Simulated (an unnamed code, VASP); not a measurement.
One calculation of Mg3Zn2O5, two programs

```
Mg Zn O
1.0
     3.03738   -0.00023    0.00119
     0.00036   -4.28147    0.00226
    -1.52187    2.14479   -7.57119
Mg Zn O
3 2 5
Direct
  0.59967 0.59963 0.19913
  0.40033 0.40038 0.80087
  0.00000 0.00000 0.00000
  0.19971 0.19965 0.39919
  0.80045 0.80036 0.60081
  0.40233 0.90252 0.80516
  0.19774 0.69760 0.39513
  0.99999 0.50000 0.00000
  0.80215 0.30239 0.60488
  0.59764 0.09747 0.19485
```

Change from the starting cell: cell x1, atoms moved at random (sigma 0.1 Å) and cell strained at random (1.5 %), then relaxed without symmetry.

Alike in both runs: functional PBE; k mesh 4 × 4 × 4; occupations gaussian, width 0.1 eV; no spin polarisation.

The unnamed code relaxed the structure, and its values are those at the end. VASP's run is a single point on that final structure, the one shown.

|  | VASP | unnamed code |
| --- | --- | --- |
| version | VASP 6.6.1 | unnamed code |
| potentials or method | VASP PAW PBE potentials, release 64 (Mg, Zn, O) | scalar-relativistic, plane waves, PAW |
| plane-wave cutoff (eV) | 520 | 420 |
| valence electrons in the cell | 60 | 84 |

|  | VASP | unnamed code | unnamed code less VASP |
| --- | --- | --- | --- |
| gap on the k mesh at the Fermi level (eV) | 2.53 | 2.56 | +0.026 |
| least direct gap on the mesh (eV) | 2.77 | 2.79 | +0.024 |
| pressure (GPa) | -0.1 | -0.1 | +0.05 |
| rms of the force components (eV/Å) | 0.020 | 0.001 | -0.0195 |

VASP's potentials hold 60 valence electrons a cell and the unnamed code's 84, so a difference there can come from the potentials and not from the codes.

The k mesh is coarse, so the values compare programs but aren't converged.

Cost of the runs:

|  | unnamed code | VASP |
| --- | --- | --- |
| wall time | 41 s | not given |
| run on | 4 threads | 1 core |
| processor | Arm Neoverse V1 | Intel Xeon Platinum 8259CL (Skylake/Cascade Lake) |
| launch command | `dft run input.yaml --threads 4 --pin off --max-ram 8192MiB --backend cpu --events-out ev --progress --plain --runs-dir out` | `mpirun -np 1 vasp_std > vasp.out` |

Each run was timed once on a host shared with other jobs, which can slow it. The unnamed code's time covers its whole relaxation, of 7 steps. The unnamed code was a development build. These times show the scale of the cost.
